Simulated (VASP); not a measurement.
# SiC in VASP: further runs

SiC is run at these levels: PBE+D3(BJ); tasks: single point.

Everything below comes from runs of VASP 6.6.1. Logs are shortened: lines on timing, memory, paths and dates and some standing lists are left out, and cuts for length are marked.

## 1. The cell of the first run

The cell holds a slab with vacuum, 2 atoms: a = 3.016 Å, b = 3.016 Å, c = 28.000 Å, α = 90.00°, β = 90.00°, γ = 120.00°.

## 2. Single point, PBE+D3(BJ)

INCAR

```
SYSTEM = SiC
PREC = Accurate
ENCUT = 520
EDIFF = 1E-6
ISMEAR = 0
SIGMA = 0.02
LREAL = .False.
LASPH = .True.
NELM = 120
ALGO = Normal
ISIF = 2
LWAVE = .False.
LCHARG = .False.
LDIPOL = .True.
IDIPOL = 3
DIPOL = 0.5 0.5 0.500
GGA = PE
IVDW = 12
NBANDS = 11
GGA_COMPAT = .False.
NELMDL = -8
```

KPOINTS

```
Automatic mesh
0
Gamma
  9 9 1
  0 0 0
```

POSCAR

```
SiC
1.0
    3.0160000000      0.0000000000      0.0000000000
   -1.5080000000      2.6119326178      0.0000000000
    0.0000000000      0.0000000000     28.0000000000
C Si
1 1
Direct
    0.3333333333      0.6666666667      0.5101964286
    0.6666666667      0.3333333333      0.4898035714
```

Potentials or basis: VASP PAW PBE potentials, release 64 (C, Si).

Started as:

```sh
cat potpaw_PBE.64/C/POTCAR potpaw_PBE.64/Si/POTCAR > POTCAR
mpirun -np 1 vasp_std > vasp.out
```

OUTCAR:

```text
SYSTEM = SiC
   PREC = Accurate
   ENCUT = 520
   EDIFF = 1E-6
   ISMEAR = 0
   LREAL = .False.
   LASPH = .True.
   NELM = 120
   ISIF = 2
   GGA = PE
   IVDW = 12
   NELMDL = -8
 IVDW          = 12

 ion  position               nearest neighbor table
   1  0.333  0.667  0.510-   2 1.83   2 1.83   2 1.83
   2  0.667  0.333  0.490-   1 1.83   1 1.83   1 1.83

  LATTYP: Found a hexagonal cell.
 ALAT       =     3.0160000000
 C/A-ratio  =     9.2838196286

  Lattice vectors:

 A1 = (   3.0160000000,   0.0000000000,   0.0000000000)
 A2 = (  -1.5080000000,   2.6119326178,   0.0000000000)
 A3 = (   0.0000000000,   0.0000000000,  28.0000000000)

Analysis of symmetry for initial positions (statically):
=====================================================================
 Subroutine PRICEL returns:
 Original cell was already a primitive cell.

 Routine SETGRP: Setting up the symmetry group for a
 hexagonal supercell.

 Subroutine GETGRP returns: Found  6 space group operations
 (whereof  6 operations were pure point group operations)
 out of a pool of 24 trial point group operations.

The static configuration has the point symmetry C_3v.

Analysis of symmetry for dynamics (positions and initial velocities):
=====================================================================
 Subroutine PRICEL returns:
 Original cell was already a primitive cell.

 Routine SETGRP: Setting up the symmetry group for a
 hexagonal supercell.

 Subroutine GETGRP returns: Found  6 space group operations
 (whereof  6 operations were pure point group operations)
 out of a pool of 24 trial point group operations.

The dynamic configuration has the point symmetry C_3v.

 Subroutine INISYM returns: Found  6 space group operations
 (whereof  6 operations are pure point group operations),
 and found     1 'primitive' translations

----------------------------------------------------------------------------------------

                                     Primitive cell

  volume of cell :     220.5725

  direct lattice vectors                    reciprocal lattice vectors
     3.016000000  0.000000000  0.000000000     0.331564987  0.191429134  0.000000000
    -1.508000000  2.611932618  0.000000000     0.000000000  0.382858269  0.000000000
     0.000000000  0.000000000 28.000000000     0.000000000  0.000000000  0.035714286

  length of vectors
     3.016000000  3.016000000 28.000000000     0.382858269  0.382858269  0.035714286

  position of ions in fractional coordinates (direct lattice)
     0.333333333  0.666666667  0.510196429
     0.666666667  0.333333333  0.489803571

  ion indices of the primitive-cell ions
   primitive index   ion index
                 1           1
                 2           2

----------------------------------------------------------------------------------------

 KPOINTS: Automatic mesh

Automatic generation of k-mesh.
 Grid dimensions read from file:
 generate k-points for:    9    9    1

 Generating k-lattice:

  Cartesian coordinates                     Fractional coordinates (reciprocal lattice)
     0.036840554  0.021269904  0.000000000     0.111111111  0.000000000  0.000000000
     0.000000000  0.042539808  0.000000000     0.000000000  0.111111111  0.000000000
     0.000000000  0.000000000  0.035714286     0.000000000  0.000000000  1.000000000

  Length of vectors
     0.042539808  0.042539808  0.035714286

  Shift w.r.t. Gamma in fractional coordinates (k-lattice)
     0.000000000  0.000000000  0.000000000

 Subroutine IBZKPT returns following result:
 ===========================================

 Found     12 irreducible k-points:

 Following reciprocal coordinates:
            Coordinates               Weight
  0.000000  0.000000  0.000000      1.000000
  0.111111 -0.000000  0.000000      6.000000
  0.222222 -0.000000  0.000000      6.000000
  0.333333 -0.000000  0.000000      6.000000
  0.444444 -0.000000  0.000000      6.000000
  0.111111  0.111111  0.000000      6.000000
  0.222222  0.111111  0.000000     12.000000
  0.333333  0.111111  0.000000     12.000000
  0.444444  0.111111  0.000000      6.000000
  0.222222  0.222222  0.000000      6.000000
  0.333333  0.222222  0.000000     12.000000
  0.333333  0.333333  0.000000      2.000000
   k-points           NKPTS =     12   k-points in BZ     NKDIM =     12   number of bands    NBANDS=     11
   number of dos      NEDOS =    301   number of ions     NIONS =      2
   total plane-waves  NPLWV = 120960
   dimension x,y,z NGX =    24 NGY =   24 NGZ =  210
   dimension x,y,z NGXF=    48 NGYF=   48 NGZF=  420
   ions per type =               1   1
   NGX,Y,Z   is equivalent  to a cutoff of  13.23, 13.23, 12.47 a.u.
   NGXF,Y,Z  is equivalent  to a cutoff of  26.46, 26.46, 24.94 a.u.
 SYSTEM =  SiC
   PREC   = accura    normal or accurate (medium, high low for compatibility)
   ISTART =      0    job   : 0-new  1-cont  2-samecut
   ICHARG =      2    charge: 1-file 2-atom 10-const
   ISPIN  =      1    spin polarized calculation?
   LNONCOLLINEAR =      F non collinear calculations
   LSORBIT =      F    spin-orbit coupling
   LASPH  =      T    aspherical Exc in radial PAW
   ENCUT  =  520.0 eV  38.22 Ry    6.18 a.u.   5.61  5.61 52.06*2*pi/ulx,y,z
   NELM   =    120;   NELMIN=  2; NELMDL= -8     # of ELM steps
   EDIFF  = 0.1E-05   stopping-criterion for ELM
   LREAL  =      F    real-space projection
   EDIFFG = 0.1E-04   stopping-criterion for IOM
   NSW    =      0    number of steps for IOM
   IBRION =     -1    ionic relax: 0-MD 1-quasi-New 2-CG
   NFREE  =      0    steps in history (QN), initial steepest desc. (CG)
   ISIF   =      2    stress and relaxation
   ISYM   =      2    0-nonsym 1-usesym 2-fastsym
   POTIM  = 0.5000    time-step for ionic-motion
   TEBEG  =    0.0;   TEEND  =   0.0 temperature during run
   PSTRESS=    0.0 pullay stress
   NELECT =       8.0000    total number of electrons
   NUPDOWN=      -1.0000    fix difference up-down
   EMIN   =  10.00;   EMAX   =-10.00  energy-range for DOS
   EFERMI =   0.00;   METHOD = LEGACY
   ISMEAR =     0;   SIGMA  =   0.02  broadening in eV -4-tet -1-fermi 0-gaus
   EFERMI_NEDOS =   21; number of points for ismear=-14 and -15
   IALGO  =     38    algorithm
   IMIX   =      4    mixing-type and parameters
     AMIX     =   0.40;   BMIX     =  1.00
     AMIX_MAG =   1.60;   BMIX_MAG =  1.00
  volume/ion in A,a.u.               =     110.29       744.25
  Fermi-wavevector in a.u.,A,eV,Ry     =   0.541902  1.024047  3.995462  0.293658
  Thomas-Fermi vector in A             =   1.569692
   LORBIT       =      0    0 simple, 1 ext, 2 COOP (PROOUT), +10 PAW based schemes
   GGA     = PE    functional components
   LHFCALC =     F    Hartree Fock is set to
   AEXX    =    0.0000 exact exchange contribution
   IVDW    =    12    specifies the selected vdW correction
   LEPSILON=     F    determine dielectric tensor
   LRPA    =     F    only Hartree local field effects (RPA)
 non-spin polarized calculation
 Gauss-broadening in eV      SIGMA  =   0.02
  energy-cutoff  :      520.00
  volume of cell :      220.57
 maximum number of plane-waves:      5997
 NGX is ok and might be reduce to    24
   NGX = 11   NGY = 11   NGZ =105

 number of electron       7.9999999 magnetization

 dipolmoment           0.000000      0.000000      0.090627 electrons x Angstroem

 Free energy of the ion-electron system (eV)
  ---------------------------------------------------
  ext. energy  EPLUGINS =         0.00000000
  ---------------------------------------------------
  free energy    TOTEN  =       -13.11461538 eV

  energy without entropy =      -13.11461538  energy(sigma->0) =      -13.11461538

 E-fermi :  -3.8403     XC(G=0):  -1.6490

 val. band max:       -3.9601346477   @ k =   0.3333   0.3333   0.0000
 cond. band min:      -2.5052786828   @ k =   0.4444   0.1111   0.0000
 fundamental gap:      1.4548559649
 Fermi energy:        -3.8402931580

 k-point     1 :       0.0000    0.0000    0.0000
  band No.  band energies     occupation
      1     -17.5252      2.00000
      2      -8.2160      2.00000
      3      -4.0743      2.00000
      4      -4.0743      2.00000
      5      -2.3353      0.00000
      6       0.1935      0.00000
      7       0.6652      0.00000
      8       1.5378      0.00000
      9       2.1089      0.00000
     10       2.6216      0.00000
     11       2.8425      0.00000

 k-point     2 :       0.1111   -0.0000    0.0000
  band No.  band energies     occupation
      1     -17.3084      2.00000
      2      -7.9978      2.00000
      3      -5.0486      2.00000
      4      -4.3388      2.00000
      5      -2.0808      0.00000
      6       0.4619      0.00000
      7       0.9346      0.00000
      8       1.8096      0.00000
      9       2.3610      0.00000
     10       2.8665      0.00000
     11       3.1143      0.00000

 k-point     3 :       0.2222   -0.0000    0.0000
  band No.  band energies     occupation
      1     -16.6717      2.00000
      2      -7.4789      2.00000
      3      -6.9237      2.00000
      4      -4.9078      2.00000
      5      -1.6179      0.00000
      6       1.2070      0.00000
      7       1.6902      0.00000
      8       2.2525      0.00000
      9       2.6260      0.00000
     10       3.0916      0.00000
     11       3.5490      0.00000
[... 99 lines left out ...]
 k-point    11 :       0.3333    0.2222    0.0000
  band No.  band energies     occupation
      1     -14.1521      2.00000
      2     -10.5666      2.00000
      3      -8.0974      2.00000
      4      -4.5280      2.00000
      5      -2.1687      0.00000
      6       1.4089      0.00000
      7       3.9576      0.00000
      8       5.2246      0.00000
      9       5.5263      0.00000
     10       5.8975      0.00000
     11       6.3722      0.00000

 k-point    12 :       0.3333    0.3333    0.0000
  band No.  band energies     occupation
      1     -13.7393      2.00000
      2     -10.5315      2.00000
      3      -9.0279      2.00000
      4      -3.9601      2.00000
      5      -2.4229      0.00000
      6       1.0382      0.00000
      7       4.4853      0.00000
      8       5.8160      0.00000
      9       7.0338      0.00000
     10       7.1789      0.00000
     11       7.2757      0.00000

------------------------ aborting loop because EDIFF is reached ----------------------------------------

 vacuum level on the upper side and lower side of the slab       (xc-potential included)         1.013        -1.030

 Edisp (eV)   -0.25370

 E8    (eV) :    -0.1005

  FORCE on cell =-STRESS in cart. coord.  units (eV):
  Direction    XX          YY          ZZ          XY          YZ          ZX
  --------------------------------------------------------------------------------------
  -------------------------------------------------------------------------------------
  Total       1.30253     1.30253    -1.83633    -0.00000     0.00000     0.00000
  in kB       9.46119     9.46119   -13.33856    -0.00000     0.00000     0.00000
  external pressure =        1.86 kB  Pullay stress =        0.00 kB

 VOLUME and BASIS-vectors are now :
 -----------------------------------------------------------------------------
  energy-cutoff  :      520.00
  volume of cell :      220.57
      direct lattice vectors                 reciprocal lattice vectors
     3.016000000  0.000000000  0.000000000     0.331564987  0.191429134  0.000000000
    -1.508000000  2.611932618  0.000000000     0.000000000  0.382858269  0.000000000
     0.000000000  0.000000000 28.000000000     0.000000000  0.000000000  0.035714286

 POSITION                                       TOTAL-FORCE (eV/Angst)
 -----------------------------------------------------------------------------------
     -0.00000      1.74129     14.28550         0.000000      0.000000     -3.210502
      1.50800      0.87064     13.71450        -0.000000      0.000000      3.210502
 -----------------------------------------------------------------------------------
    total drift:                                0.000000     -0.000000      0.000061

  FREE ENERGIE OF THE ION-ELECTRON SYSTEM (eV)
  ---------------------------------------------------
  free  energy   TOTEN  =       -13.3683184902 eV

  energy  without entropy=      -13.3683184902  energy(sigma->0) =      -13.36831849

 vacuum level on the upper side and lower side of the slab         2.272         0.188
```

Wall time 41 s (1 thread of Intel Xeon Platinum 8559C (Emerald Rapids), shared host); peak memory 0.34 GiB.

What came out:

```yaml
Free_energy: -13.3683 eV
Largest_force: 3.211 eV/Å
Band_gap_on_the_k_mesh: 1.45 eV (least direct gap 1.54 eV)
Dispersion_energy_per_atom: -0.127 eV
```

Forces on the atoms (eV/Å):
```
C    0.000  0.000 -3.211
Si   0.000  0.000  3.211
```

Levels at points of the mesh, in eV from the valence-band top:
```tsv
k point	band 1	band 2	band 3	band 4	band 5	band 6	band 7	band 8
(0.00, 0.00, 0.00)	-13.57	-4.26	-0.11	-0.11	1.62	4.15	4.63	5.50
```

[end of part 1 of 2]
